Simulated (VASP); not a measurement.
# GeMo (P-6m2) in VASP: settings compared, part 2 of 2

VASP 6.6.1. The steps go on from the part before.

## (3) Relaxation of cell and atoms, PBE

File INCAR:

```
SYSTEM = GeMo
PREC     = Accurate       ! precision mode
ENCUT    = 500            ! plane-wave cutoff, eV
EDIFF    = 1E-7           ! SCF threshold, eV
ISMEAR   = -1             ! smearing method
SIGMA    = 0.15           ! smearing width, eV
LREAL    = .FALSE.        ! projectors in reciprocal space
LASPH    = .TRUE.         ! aspherical terms in the spheres
NELM     = 120            ! most SCF steps
ALGO     = Normal         ! electronic algorithm
ISIF     = 3              ! what is computed and relaxed
LWAVE    = .FALSE.        ! write WAVECAR
LCHARG   = .FALSE.        ! write CHGCAR
GGA      = PE             ! functional
IBRION   = 2              ! ionic algorithm
NSW      = 80             ! ionic steps
EDIFFG   = -0.001         ! ionic threshold
GGA_COMPAT= .FALSE.      
NELMIN   = 4
```

File KPOINTS:

```
regular mesh
0
G
  18 18 16
  0 0 0
```

File POSCAR:

```
GeMo
1.0
    3.2063156255      0.0000000000      0.0000000000
   -1.6031578127      2.7767507842      0.0000000000
    0.0000000000      0.0000000000      3.6061746810
Ge Mo
1 1
Direct
    0.6666666667      0.3333333333      0.5000000000
    0.0000000000      0.0000000000      0.0000000000
```

Potentials or basis: VASP PAW PBE potentials, release 64 (Ge_d, Mo_sv).

The run is started by

```
$ cat potpaw_PBE.64/Ge_d/POTCAR potpaw_PBE.64/Mo_sv/POTCAR > POTCAR
$ mpirun -np 1 vasp_std > vasp.out
```

OUTCAR:

```text
SYSTEM = GeMo
   PREC = Accurate
   ENCUT = 500
   EDIFF = 1E-7
   ISMEAR = -1
   LREAL = .FALSE.
   LASPH = .TRUE.
   NELM = 120
   ISIF = 3
   GGA = PE
   IBRION = 2
   NSW = 80
   EDIFFG = -0.001
   NELMIN = 4

 ion  position               nearest neighbor table
   1  0.667  0.333  0.500-   2 2.58   2 2.58   2 2.58   2 2.58   2 2.58   2 2.58
   2  0.000  0.000  0.000-   1 2.58   1 2.58   1 2.58   1 2.58   1 2.58   1 2.58

  LATTYP: Found a hexagonal cell.
 ALAT       =     3.2063156255
 C/A-ratio  =     1.1247098234

  Lattice vectors:

 A1 = (   3.2063156255,   0.0000000000,   0.0000000000)
 A2 = (  -1.6031578127,   2.7767507842,   0.0000000000)
 A3 = (   0.0000000000,   0.0000000000,   3.6061746810)

Analysis of symmetry for initial positions (statically):
=====================================================================
 Subroutine PRICEL returns:
 Original cell was already a primitive cell.

 Routine SETGRP: Setting up the symmetry group for a
 hexagonal supercell.

 Subroutine GETGRP returns: Found 12 space group operations
 (whereof 12 operations were pure point group operations)
 out of a pool of 24 trial point group operations.

The static configuration has the point symmetry D_3h.

Analysis of symmetry for dynamics (positions and initial velocities):
=====================================================================
 Subroutine PRICEL returns:
 Original cell was already a primitive cell.

 Routine SETGRP: Setting up the symmetry group for a
 hexagonal supercell.

 Subroutine GETGRP returns: Found 12 space group operations
 (whereof 12 operations were pure point group operations)
 out of a pool of 24 trial point group operations.

The dynamic configuration has the point symmetry D_3h.

 Subroutine INISYM returns: Found 12 space group operations
 (whereof 12 operations are pure point group operations),
 and found     1 'primitive' translations

----------------------------------------------------------------------------------------

                                     Primitive cell

  volume of cell :      32.1063

  direct lattice vectors                    reciprocal lattice vectors
     3.206315625  0.000000000  0.000000000     0.311884455  0.180066574  0.000000000
    -1.603157813  2.776750784  0.000000000     0.000000000  0.360133148  0.000000000
     0.000000000  0.000000000  3.606174681     0.000000000  0.000000000  0.277302152

  length of vectors
     3.206315625  3.206315625  3.606174681     0.360133148  0.360133148  0.277302152

  position of ions in fractional coordinates (direct lattice)
     0.666666667  0.333333333  0.500000000
     0.000000000  0.000000000  0.000000000

  ion indices of the primitive-cell ions
   primitive index   ion index
                 1           1
                 2           2

----------------------------------------------------------------------------------------

 KPOINTS: regular mesh

Automatic generation of k-mesh.
 Grid dimensions read from file:
 generate k-points for:   18   18   16
[... 56 lines left out ...]
   ISTART =      0    job   : 0-new  1-cont  2-samecut
   ICHARG =      2    charge: 1-file 2-atom 10-const
   ISPIN  =      1    spin polarized calculation?
   LNONCOLLINEAR =      F non collinear calculations
   LSORBIT =      F    spin-orbit coupling
   LASPH  =      T    aspherical Exc in radial PAW
   ENCUT  =  500.0 eV  36.75 Ry    6.06 a.u.   5.85  5.85  6.57*2*pi/ulx,y,z
   NELM   =    120;   NELMIN=  4; NELMDL= -5     # of ELM steps
   EDIFF  = 0.1E-06   stopping-criterion for ELM
   LREAL  =      F    real-space projection
   EDIFFG = -.1E-02   stopping-criterion for IOM
   NSW    =     80    number of steps for IOM
   IBRION =      2    ionic relax: 0-MD 1-quasi-New 2-CG
   NFREE  =      1    steps in history (QN), initial steepest desc. (CG)
   ISIF   =      3    stress and relaxation
   ISYM   =      2    0-nonsym 1-usesym 2-fastsym
   POTIM  = 0.5000    time-step for ionic-motion
   TEBEG  =    0.0;   TEEND  =   0.0 temperature during run
   PSTRESS=    0.0 pullay stress
   NELECT =      28.0000    total number of electrons
   NUPDOWN=      -1.0000    fix difference up-down
   EMIN   =  10.00;   EMAX   =-10.00  energy-range for DOS
   EFERMI =   0.00;   METHOD = LEGACY
   ISMEAR =    -1;   SIGMA  =   0.15  broadening in eV -4-tet -1-fermi 0-gaus
   EFERMI_NEDOS =   21; number of points for ismear=-14 and -15
   IALGO  =     38    algorithm
   IMIX   =      4    mixing-type and parameters
     AMIX     =   0.40;   BMIX     =  1.00
     AMIX_MAG =   1.60;   BMIX_MAG =  1.00
  volume/ion in A,a.u.               =      16.05       108.33
  Fermi-wavevector in a.u.,A,eV,Ry     =   1.564099  2.955718 33.285364  2.446405
  Thomas-Fermi vector in A             =   2.666773
   LORBIT       =      0    0 simple, 1 ext, 2 COOP (PROOUT), +10 PAW based schemes
   GGA     = PE    functional components
   LHFCALC =     F    Hartree Fock is set to
   AEXX    =    0.0000 exact exchange contribution
   IVDW    =     0    specifies the selected vdW correction
   LEPSILON=     F    determine dielectric tensor
   LRPA    =     F    only Hartree local field effects (RPA)
 conjugate gradient relaxation of ions
 non-spin polarized calculation
  energy-cutoff  :      500.00
  volume of cell :       32.11
 maximum number of plane-waves:       836
 NGX is ok and might be reduce to    24

--------------------------------------- Ionic step        1  -------------------------------------------

 number of electron      28.0000015 magnetization

 Free energy of the ion-electron system (eV)
  ---------------------------------------------------
  ext. energy  EPLUGINS =         0.00000000
  ---------------------------------------------------
  free energy    TOTEN  =       -15.58185151 eV

  energy without entropy =      -15.51170003  energy(sigma->0) =      -15.54677577

------------------------ aborting loop because EDIFF is reached ----------------------------------------

  FORCE on cell =-STRESS in cart. coord.  units (eV):
  Direction    XX          YY          ZZ          XY          YZ          ZX
  --------------------------------------------------------------------------------------
  -------------------------------------------------------------------------------------
  Total        0.0827261      0.0827261      0.1357301      0.0000000      0.0000000      0.0000000
  in kB        4.1282231      4.1282231      6.7732470      0.0000000      0.0000000      0.0000000
  external PRESSURE =       5.0098978 kB  Pullay stress =       0.0000000 kB
[... 89 lines left out ...]
  FREE ENERGIE OF THE ION-ELECTRON SYSTEM (eV)
  ---------------------------------------------------
  free  energy   TOTEN  =       -15.5820141385 eV

  energy  without entropy=      -15.5114812707  energy(sigma->0) =      -15.54674770

[... ionic steps 4 to 11 ...]

--------------------------------------- Ionic step       12  -------------------------------------------

 number of electron      28.0000015 magnetization

------------------------ aborting loop because EDIFF is reached ----------------------------------------
[... 67 lines left out ...]
--------------------------------------- Ionic step       14  -------------------------------------------

 number of electron      28.0000015 magnetization

 Free energy of the ion-electron system (eV)
  ---------------------------------------------------
  ext. energy  EPLUGINS =         0.00000000
  ---------------------------------------------------
  free energy    TOTEN  =       -15.58202040 eV

  energy without entropy =      -15.51142504  energy(sigma->0) =      -15.54672272

 E-fermi :   9.7509     XC(G=0): -12.6196

 val. band max:        9.7382823759   @ k =   0.4444   0.1111   0.0000
 cond. band min:       9.7531690496   @ k =   0.1667  -0.0000   0.3125
 fundamental gap:      0.0148866737
 Fermi energy:         9.7508942540

 k-point     1 :       0.0000    0.0000    0.0000
  band No.  band energies     occupation
      1     -50.9778      2.00000
      2     -25.1335      2.00000
      3     -24.9082      2.00000
      4     -24.9082      2.00000
      5     -14.3262      2.00000
      6     -14.3262      2.00000
[... 481 lines left out ...]
      5     -14.3401      2.00000
      6     -14.3016      2.00000
[... 10 lines left out ...]
     17      13.0663      0.00000
     18      16.3135      0.00000

 [... further k-points ...]

------------------------ aborting loop because EDIFF is reached ----------------------------------------

  FORCE on cell =-STRESS in cart. coord.  units (eV):
  Direction    XX          YY          ZZ          XY          YZ          ZX
  --------------------------------------------------------------------------------------
  -------------------------------------------------------------------------------------
  Total        0.0016042      0.0016042     -0.0006941      0.0000000      0.0000000      0.0000000
  in kB        0.0798429      0.0798429     -0.0345465      0.0000000      0.0000000      0.0000000
  external PRESSURE =       0.0417131 kB  Pullay stress =       0.0000000 kB
[... 17 lines left out ...]
  FREE ENERGIE OF THE ION-ELECTRON SYSTEM (eV)
  ---------------------------------------------------
  free  energy   TOTEN  =       -15.5820203982 eV

  energy  without entropy=      -15.5114250368  energy(sigma->0) =      -15.54672272

 reached required accuracy - stopping structural energy minimisation
```

Run time: 14 min. Hardware: 1 thread of Oxide Virtual Turin-like, shared host; peak memory 0.27 GiB.

Results:

```yaml
Free_energy: -15.5820 eV
Relaxed_volume: 16.10 Å³/atom
Relaxed_cell: a = 3.207 Å, b = 3.207 Å, c = 3.613 Å, α = 90.00°, β = 90.00°, γ = 120.00°
Space_group_after_relaxing_to_0.1_Å: P-6m2 (No. 187)
Energy_gained_by_relaxing: 0.1 meV/atom
Ionic_steps: 14
Pressure_after_relaxing: 0.0 GPa
Band_gap_on_the_k_mesh: zero (bands 14 and 15 overlap by 0.87 eV)
```

The path:
| step | energy change (eV) | largest force (eV/Å) | pressure (GPa) | volume (Å³) |
| --- | --- | --- | --- | --- |
| 1 | 0.0000 | 0.0000 | 0.50 | 32.11 |
| 2 | 0.0002 | 0.0000 | -0.82 | 32.34 |
| 3 | -0.0002 | 0.0000 | 0.00 | 32.20 |
| 4 | -0.0002 | 0.0000 | -0.02 | 32.20 |
| 5 | -0.0002 | 0.0000 | -0.03 | 32.20 |
| 6 | -0.0002 | 0.0000 | -0.04 | 32.19 |
| 7 | -0.0002 | 0.0000 | 0.10 | 32.17 |
| 8 | -0.0002 | 0.0000 | 0.01 | 32.19 |
| 9 | -0.0002 | 0.0000 | -0.01 | 32.19 |
| 10 | -0.0002 | 0.0000 | 0.01 | 32.19 |
| 11 | -0.0002 | 0.0000 | 0.00 | 32.19 |
| 12 | -0.0002 | 0.0000 | -0.02 | 32.19 |
| 13 | -0.0002 | 0.0000 | -0.02 | 32.19 |
| 14 | -0.0002 | 0.0000 | 0.00 | 32.19 |

Final structure:
```xyz
2
Lattice="3.2073 0.0000 0.0000 -1.6037 2.7776 0.0000 0.0000 0.0000 3.6134" Properties=species:S:1:pos:R:3 pbc="T T T"
Ge    1.6037    0.9259    1.8067
Mo   -1.6037    2.7776    0.0000
```
